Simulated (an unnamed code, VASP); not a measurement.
## Two plane-wave programs on WS2

```
CELL_PARAMETERS angstrom
3.18103 0.00010 0.00222
-1.59043 2.75453 -0.00027
0.01186 0.00518 16.94693
ATOMIC_POSITIONS crystal
W 0.33333 0.66666 0.00000
S 0.66753 0.33369 0.90800
S 0.66580 0.33298 0.09200
```

Change from the starting cell: all W atoms moved 0.3 Å in one direction; relaxed back.

Alike in both runs: functional r2SCAN; k mesh 12 × 12 × 2; occupations gaussian, width 0.05 eV; no spin polarisation.

The unnamed code relaxed the structure, and its values are those at the end. VASP's run is a single point on that final structure, the one shown.

```csv
,VASP,unnamed code
version,VASP 6.6.1,unnamed code
potentials or method,"VASP PAW PBE potentials, release 64 (W_sv, S)","scalar-relativistic, plane waves, PAW"
plane-wave cutoff (eV),520,500
valence electrons in the cell,26,26
```

VASP gave:

* gap on the k mesh at the Fermi level (eV): 1.91
* least direct gap on the mesh (eV): 1.93
* rms of the force components (eV/Å): 0.010

Question: What did the unnamed code give for the same quantities?

Answer: gap on the k mesh at the Fermi level (eV): 1.90; least direct gap on the mesh (eV): 1.92; rms of the force components (eV/Å): 0.000.

VASP's potentials were made for PBE, not for r2SCAN.

Neither program's run includes spin-orbit coupling.

Time and hardware:

|  | unnamed code | VASP |
| --- | --- | --- |
| wall time | 266 s | not given |
| run on | 2 threads | 1 core |
| processor | Intel Xeon Platinum 8175M (Skylake/Cascade Lake) | Intel Xeon Platinum 8259CL (Skylake/Cascade Lake) |
| launch command | `dft run input.yaml --threads 2 --pin off --max-ram 5120MiB --backend cpu --events-out ev --progress --plain --runs-dir out` | `mpirun -np 1 vasp_std > vasp.out` |

Each time is that of a single run on a host shared with other jobs, which can slow it. The unnamed code's time covers its whole relaxation, of 6 steps. The unnamed code was a development build.
